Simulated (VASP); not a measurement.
# FeSi (P2_13) in VASP: notebook

FeSi is run at these levels: PBE; tasks: single point, relaxation of cell and atoms.

Everything below comes from runs of VASP 6.6.1. Logs are shortened: lines on timing, memory, paths and dates and some standing lists are left out, and cuts for length are marked.

### 1 The cell of the first run

Symmetry: P2_13, No. 198, cubic system. Conventional cell: a = 4.402 Å, b = 4.402 Å, c = 4.402 Å, α = 90.00°, β = 90.00°, γ = 90.00°. Fe (site symmetry 3) has 7 Si at 2.25 to 2.47 Å and 6 Fe at 2.70 Å within 3.0 Å. Si (site symmetry 3) has 7 Fe at 2.25 to 2.47 Å and 6 Si at 2.73 Å within 3.0 Å.

### 2 Single point, PBE

Contents of INCAR:

```
PREC = Accurate
ENCUT = 600
EDIFF = 1E-6
ISMEAR = 0
SIGMA = 0.1
LREAL = F
LASPH = T
NELM = 120
ALGO = Normal
ISIF = 2
LWAVE = F
LCHARG = F
GGA = PE
NBANDS = 34
GGA_COMPAT = F
```

Contents of KPOINTS:

```
regular mesh
0
Gamma
  4 4 4
```

Contents of POSCAR:

```
FeSi
1.0
    4.4022100000      0.0000000000      0.0000000000
    0.0000000000      4.4022100000      0.0000000000
    0.0000000000      0.0000000000      4.4022100000
Fe Si
4 4
Direct
    0.8630880000      0.6369120000      0.3630880000
    0.6369120000      0.3630880000      0.8630880000
    0.3630880000      0.8630880000      0.6369120000
    0.1369120000      0.1369120000      0.1369120000
    0.1586980000      0.3413020000      0.6586980000
    0.3413020000      0.6586980000      0.1586980000
    0.6586980000      0.1586980000      0.3413020000
    0.8413020000      0.8413020000      0.8413020000
```

Potentials or basis: VASP PAW PBE potentials, release 64 (Fe, Si).

On the command line:

```bash
> cat potpaw_PBE.64/Fe/POTCAR potpaw_PBE.64/Si/POTCAR > POTCAR
> mpirun -np 1 vasp_std > vasp.out
```

OUTCAR:

```text
PREC = Accurate
   ENCUT = 600
   EDIFF = 1E-6
   ISMEAR = 0
   LREAL = F
   LASPH = T
   NELM = 120
   ISIF = 2
   GGA = PE

 ion  position               nearest neighbor table
   1  0.863  0.637  0.363-   5 2.25   6 2.29   7 2.29   8 2.29   7 2.47   8 2.47   6 2.47   2 2.70
                             2 2.70   3 2.70   4 2.70   3 2.70   4 2.70
   2  0.637  0.363  0.863-   6 2.25   5 2.29   7 2.29   8 2.29   5 2.47   7 2.47   8 2.47   1 2.70
                             1 2.70   3 2.70   3 2.70   4 2.70   4 2.70
   3  0.363  0.863  0.637-   7 2.25   6 2.29   5 2.29   8 2.29   6 2.47   5 2.47   8 2.47   1 2.70
                             4 2.70   2 2.70   2 2.70   1 2.70   4 2.70
   4  0.137  0.137  0.137-   8 2.25   6 2.29   7 2.29   5 2.29   6 2.47   5 2.47   7 2.47   2 2.70
                             3 2.70   1 2.70   3 2.70   1 2.70   2 2.70
   5  0.159  0.341  0.659-   1 2.25   2 2.29   3 2.29   4 2.29   3 2.47   4 2.47   2 2.47   8 2.73
                             8 2.73   6 2.73   6 2.73   7 2.73   7 2.73
   6  0.341  0.659  0.159-   2 2.25   1 2.29   3 2.29   4 2.29   1 2.47   3 2.47   4 2.47   7 2.73
                             7 2.73   5 2.73   8 2.73   5 2.73   8 2.73
   7  0.659  0.159  0.341-   3 2.25   2 2.29   1 2.29   4 2.29   2 2.47   1 2.47   4 2.47   6 2.73
                             6 2.73   5 2.73   8 2.73   8 2.73   5 2.73
   8  0.841  0.841  0.841-   4 2.25   2 2.29   3 2.29   1 2.29   2 2.47   1 2.47   3 2.47   5 2.73
                             5 2.73   7 2.73   7 2.73   6 2.73   6 2.73

  LATTYP: Found a simple cubic cell.
 ALAT       =     4.4022100000

  Lattice vectors:

 A1 = (   4.4022100000,   0.0000000000,   0.0000000000)
 A2 = (   0.0000000000,   4.4022100000,   0.0000000000)
 A3 = (   0.0000000000,   0.0000000000,   4.4022100000)

Analysis of symmetry for initial positions (statically):
=====================================================================
 Subroutine PRICEL returns:
 Original cell was already a primitive cell.

 Routine SETGRP: Setting up the symmetry group for a
 simple cubic supercell.

 Subroutine GETGRP returns: Found 12 space group operations
 (whereof  3 operations were pure point group operations)
 out of a pool of 48 trial point group operations.

The static configuration has the point symmetry C_3 .
 The point group associated with its full space group is T   .

Analysis of symmetry for dynamics (positions and initial velocities):
=====================================================================
 Subroutine PRICEL returns:
 Original cell was already a primitive cell.

 Routine SETGRP: Setting up the symmetry group for a
 simple cubic supercell.

 Subroutine GETGRP returns: Found 12 space group operations
 (whereof  3 operations were pure point group operations)
 out of a pool of 48 trial point group operations.

The dynamic configuration has the point symmetry C_3 .
 The point group associated with its full space group is T   .

 Subroutine INISYM returns: Found 12 space group operations
 (whereof  3 operations are pure point group operations),
 and found     1 'primitive' translations

----------------------------------------------------------------------------------------

                                     Primitive cell

  volume of cell :      85.3124

  direct lattice vectors                    reciprocal lattice vectors
     4.402210000  0.000000000  0.000000000     0.227158632  0.000000000  0.000000000
     0.000000000  4.402210000  0.000000000     0.000000000  0.227158632  0.000000000
     0.000000000  0.000000000  4.402210000     0.000000000  0.000000000  0.227158632

  length of vectors
     4.402210000  4.402210000  4.402210000     0.227158632  0.227158632  0.227158632

  position of ions in fractional coordinates (direct lattice)
     0.863088000  0.636912000  0.363088000
     0.636912000  0.363088000  0.863088000
     0.363088000  0.863088000  0.636912000
     0.136912000  0.136912000  0.136912000
     0.158698000  0.341302000  0.658698000
     0.341302000  0.658698000  0.158698000
     0.658698000  0.158698000  0.341302000
     0.841302000  0.841302000  0.841302000

  ion indices of the primitive-cell ions
   primitive index   ion index
                 1           1
                 2           2
                 3           3
                 4           4
                 5           5
                 6           6
                 7           7
                 8           8

----------------------------------------------------------------------------------------

 KPOINTS: regular mesh

Automatic generation of k-mesh.
 Grid dimensions read from file:
 generate k-points for:    4    4    4

 Generating k-lattice:

  Cartesian coordinates                     Fractional coordinates (reciprocal lattice)
     0.056789658  0.000000000  0.000000000     0.250000000  0.000000000  0.000000000
     0.000000000  0.056789658  0.000000000     0.000000000  0.250000000  0.000000000
     0.000000000  0.000000000  0.056789658     0.000000000  0.000000000  0.250000000

  Length of vectors
     0.056789658  0.056789658  0.056789658

  Shift w.r.t. Gamma in fractional coordinates (k-lattice)
     0.000000000  0.000000000  0.000000000

 Subroutine IBZKPT returns following result:
 ===========================================

 Found     11 irreducible k-points:

 Following reciprocal coordinates:
            Coordinates               Weight
  0.000000  0.000000  0.000000      1.000000
  0.250000  0.000000  0.000000      6.000000
  0.500000  0.000000  0.000000      3.000000
  0.250000  0.250000  0.000000     12.000000
  0.500000  0.250000  0.000000      6.000000
 -0.250000  0.500000  0.000000      6.000000
  0.500000  0.500000  0.000000      3.000000
  0.250000  0.250000  0.250000      8.000000
  0.500000  0.250000  0.250000     12.000000
  0.500000  0.500000  0.250000      6.000000
  0.500000  0.500000  0.500000      1.000000
   k-points           NKPTS =     11   k-points in BZ     NKDIM =     11   number of bands    NBANDS=     34
   number of dos      NEDOS =    301   number of ions     NIONS =      8
   total plane-waves  NPLWV =  46656
   dimension x,y,z NGX =    36 NGY =   36 NGZ =   36
   dimension x,y,z NGXF=    72 NGYF=   72 NGZF=   72
   ions per type =               4   4
   NGX,Y,Z   is equivalent  to a cutoff of  13.60, 13.60, 13.60 a.u.
   NGXF,Y,Z  is equivalent  to a cutoff of  27.19, 27.19, 27.19 a.u.
 SYSTEM =  unknown system
   PREC   = accura    normal or accurate (medium, high low for compatibility)
   ISTART =      0    job   : 0-new  1-cont  2-samecut
   ICHARG =      2    charge: 1-file 2-atom 10-const
   ISPIN  =      1    spin polarized calculation?
   LNONCOLLINEAR =      F non collinear calculations
   LSORBIT =      F    spin-orbit coupling
   LASPH  =      T    aspherical Exc in radial PAW
   ENCUT  =  600.0 eV  44.10 Ry    6.64 a.u.   8.79  8.79  8.79*2*pi/ulx,y,z
   NELM   =    120;   NELMIN=  2; NELMDL= -5     # of ELM steps
   EDIFF  = 0.1E-05   stopping-criterion for ELM
   LREAL  =      F    real-space projection
   EDIFFG = 0.1E-04   stopping-criterion for IOM
   NSW    =      0    number of steps for IOM
   IBRION =     -1    ionic relax: 0-MD 1-quasi-New 2-CG
   NFREE  =      0    steps in history (QN), initial steepest desc. (CG)
   ISIF   =      2    stress and relaxation
   ISYM   =      2    0-nonsym 1-usesym 2-fastsym
   POTIM  = 0.5000    time-step for ionic-motion
   TEBEG  =    0.0;   TEEND  =   0.0 temperature during run
   PSTRESS=    0.0 pullay stress
   NELECT =      48.0000    total number of electrons
   NUPDOWN=      -1.0000    fix difference up-down
   EMIN   =  10.00;   EMAX   =-10.00  energy-range for DOS
   EFERMI =   0.00;   METHOD = LEGACY
   ISMEAR =     0;   SIGMA  =   0.10  broadening in eV -4-tet -1-fermi 0-gaus
   EFERMI_NEDOS =   21; number of points for ismear=-14 and -15
   IALGO  =     38    algorithm
   IMIX   =      4    mixing-type and parameters
     AMIX     =   0.40;   BMIX     =  1.00
     AMIX_MAG =   1.60;   BMIX_MAG =  1.00
  volume/ion in A,a.u.               =      10.66        71.96
  Fermi-wavevector in a.u.,A,eV,Ry     =   1.351506  2.553975 24.851955  1.826567
  Thomas-Fermi vector in A             =   2.478922
   LORBIT       =      0    0 simple, 1 ext, 2 COOP (PROOUT), +10 PAW based schemes
   GGA     = PE    functional components
   LHFCALC =     F    Hartree Fock is set to
   AEXX    =    0.0000 exact exchange contribution
   IVDW    =     0    specifies the selected vdW correction
   LEPSILON=     F    determine dielectric tensor
   LRPA    =     F    only Hartree local field effects (RPA)
 non-spin polarized calculation
 Gauss-broadening in eV      SIGMA  =   0.10
  energy-cutoff  :      600.00
  volume of cell :       85.31
 maximum number of plane-waves:      2897
   NGX = 17   NGY = 17   NGZ = 17

 number of electron      48.0000003 magnetization

 Free energy of the ion-electron system (eV)
  ---------------------------------------------------
  ext. energy  EPLUGINS =         0.00000000
  ---------------------------------------------------
  free energy    TOTEN  =       -58.72706214 eV

  energy without entropy =      -58.71016530  energy(sigma->0) =      -58.71861372

 E-fermi :  10.2116     XC(G=0): -12.9548

 val. band max:       10.1251613177   @ k =   0.5000   0.0000   0.0000
 cond. band min:      10.2974827320   @ k =   0.2500   0.2500   0.0000
 fundamental gap:      0.1723214143
 Fermi energy:        10.2115934041

 k-point     1 :       0.0000    0.0000    0.0000
  band No.  band energies     occupation
      1      -3.3611      2.00000
      2       2.1002      2.00000
      3       2.1002      2.00000
      4       2.1002      2.00000
      5       4.9520      2.00000
      6       4.9520      2.00000
[... 26 lines left out ...]
     33      14.5806      0.00000
     34      14.5806      0.00000
[... 339 lines left out ...]
      4       0.8736      2.00000
      5       3.5105      2.00000
      6       3.5105      2.00000
[... 26 lines left out ...]
     33      16.4594      0.00000
     34      16.4594      0.00000

------------------------ aborting loop because EDIFF is reached ----------------------------------------

  FORCE on cell =-STRESS in cart. coord.  units (eV):
  Direction    XX          YY          ZZ          XY          YZ          ZX
  --------------------------------------------------------------------------------------
  -------------------------------------------------------------------------------------
  Total        4.0510316      4.0510316      4.0510316     -0.0000000     -0.0000000     -0.0000000
  in kB       76.0788512     76.0788512     76.0788512     -0.0000000     -0.0000000     -0.0000000
  external PRESSURE =      76.0788512 kB  Pullay stress =       0.0000000 kB

 VOLUME and BASIS-vectors are now :
 -----------------------------------------------------------------------------
  energy-cutoff  :      600.00
  volume of cell :       85.31
      direct lattice vectors                 reciprocal lattice vectors
     4.402210000  0.000000000  0.000000000     0.227158632  0.000000000  0.000000000
     0.000000000  4.402210000  0.000000000     0.000000000  0.227158632  0.000000000
     0.000000000  0.000000000  4.402210000     0.000000000  0.000000000  0.227158632

 POSITION                                       TOTAL-FORCE (eV/Angst)
 -----------------------------------------------------------------------------------
      3.79949      2.80382      1.59839        -0.052262      0.052262     -0.052262
      2.80382      1.59839      3.79949         0.052262     -0.052262     -0.052262
      1.59839      3.79949      2.80382        -0.052262     -0.052262      0.052262
      0.60272      0.60272      0.60272         0.052262      0.052262      0.052262
      0.69862      1.50248      2.89973        -0.007445      0.007445     -0.007445
      1.50248      2.89973      0.69862         0.007445     -0.007445     -0.007445
      2.89973      0.69862      1.50248        -0.007445     -0.007445      0.007445
      3.70359      3.70359      3.70359         0.007445      0.007445      0.007445
 -----------------------------------------------------------------------------------
    total drift:                               -0.000001     -0.000001     -0.000000

  FREE ENERGIE OF THE ION-ELECTRON SYSTEM (eV)
  ---------------------------------------------------
  free  energy   TOTEN  =       -58.7270621397 eV

  energy  without entropy=      -58.7101652951  energy(sigma->0) =      -58.71861372
```

Run time: 38 s. Hardware: 1 thread of Intel Xeon (Emerald Rapids), shared host; peak memory 0.21 GiB.

What came out:

```
Free energy            : -58.7271 eV
Pressure               : 7.6 GPa
Largest force          : 0.091 eV/Å
Band gap on the k mesh : 0.17 eV (least direct gap 0.20 eV)
```

Forces in eV/Å, atoms in the order of the input:
```
Fe  -0.052  0.052 -0.052
Fe   0.052 -0.052 -0.052
Fe  -0.052 -0.052  0.052
Fe   0.052  0.052  0.052
Si  -0.007  0.007 -0.007
Si   0.007 -0.007 -0.007
Si  -0.007 -0.007  0.007
Si   0.007  0.007  0.007
```

Levels at points of the mesh, in eV from the valence-band top:
| k point | band 22 | band 23 | band 24 | band 25 | band 26 | band 27 |
| --- | --- | --- | --- | --- | --- | --- |
| (0.00, 0.00, 0.00) | -0.29 | -0.04 | -0.04 | 0.70 | 0.70 | 0.70 |
| (0.50, 0.00, 0.00) | -0.39 | 0.00 | 0.00 | 0.21 | 0.21 | 1.79 |
| (0.50, 0.50, 0.00) | -1.05 | -0.37 | -0.37 | 0.67 | 0.67 | 1.36 |
| (0.50, 0.50, 0.50) | -0.70 | -0.70 | -0.70 | 0.53 | 0.53 | 0.53 |

Caveat: the cell stands under pressure.

(Part 1 of 2 ends here.)
